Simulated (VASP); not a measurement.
## GaP: single point with PBE

The system is GaP.

```
CELL_PARAMETERS angstrom
0.03407 2.72540 2.72540
2.72540 0.03407 2.72540
2.75947 2.75947 0.00000
ATOMIC_POSITIONS crystal
Ga 0.00166 0.00166 0.99834
P 0.24834 0.24834 0.25166
```

This cell differs from its parent crystal: shear xy strain +2.5%.

```yaml
Program: VASP 6.6.1
Task: single point
Functional: PBE
Potentials_or_basis: VASP PAW PBE potentials, release 64 (Ga_d, P)
Cutoff: 520 eV
k_mesh: 8 × 8 × 8
Occupations: fermi-dirac, width 0.02 eV
Spin: no spin polarisation
```

```json
{"Pressure": "2.4 GPa", "Largest force": "0.013 eV/Å", "Band gap on the k mesh": "1.42 eV, indirect (least direct gap 1.70 eV)"}
```

Forces on the atoms (eV/Å):
```
Ga   0.000  0.000  0.013
P    0.000  0.000 -0.013
```

Stress tensor (GPa, compression positive):
```
 2.46 -1.72  0.00
-1.72  2.46  0.00
 0.00  0.00  2.42
```

Levels at points of the mesh, in eV from the valence-band top:
```csv
k point,band 5,band 6,band 7,band 8,band 9,band 10,band 11,band 12,band 13,band 14
"(0.00, 0.00, 0.00)",-14.55,-12.59,-0.19,-0.10,0.00,1.70,3.65,3.82,3.94,8.72
"(0.50, 0.00, 0.00)",-14.54,-10.47,-6.70,-1.31,-1.24,1.45,4.52,4.61,8.13,10.84
"(0.50, 0.50, 0.00)",-14.53,-9.62,-6.85,-2.92,-2.62,1.42,1.86,10.45,10.56,11.10
"(0.00, 0.00, 0.50)",-14.54,-10.58,-6.75,-1.19,-1.11,1.70,4.64,4.73,8.24,10.72
"(0.50, 0.00, 0.50)",-14.53,-9.62,-6.85,-2.78,-2.78,1.56,1.72,10.40,10.47,11.17
```

Wall time 27 s on 1 thread of Intel(R) Xeon(R) 6975P-C (Granite Rapids) (shared host), peak memory 0.2 GiB.

Caveat: the cell differs from its parent crystal (shear xy strain +2.5%). A k mesh can miss the band edges.
